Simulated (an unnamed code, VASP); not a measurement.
**SnH2: VASP beside the unnamed code**

```
Sn H
1.0
    -1.90673    1.90673    2.68138
     1.90673   -1.90673    2.68138
     1.90673    1.90673   -2.68138
Sn H
1 2
Cartesian
  0.0000 0.0000 0.0000
  0.0000 1.9067 1.3407
  1.9067 0.0000 1.3407
```

Alike in both runs: functional PBE; k mesh 16 × 16 × 16; occupations gaussian, width 0.1 eV; no spin polarisation.

The unnamed code relaxed the structure, and its values are those at the end. VASP's run is a single point on that final structure, the one shown.

```csv
,VASP,unnamed code
version,VASP 6.6.1,unnamed code
potentials or method,"VASP PAW PBE potentials, release 64 (Sn_d, H), cutoff 520 eV","scalar-relativistic, plane waves, PAW"
valence electrons in the cell,16,16
```

The unnamed code gave:

| Property | Result |
| --- | --- |
| gap on the k mesh at the Fermi level (eV) | none |
| pressure (GPa) | 0.0 |

Which values does VASP return?

gap on the k mesh at the Fermi level (eV): none; pressure (GPa): -0.1.

A gap of «none» marks a metal or a gap that the smearing closes.
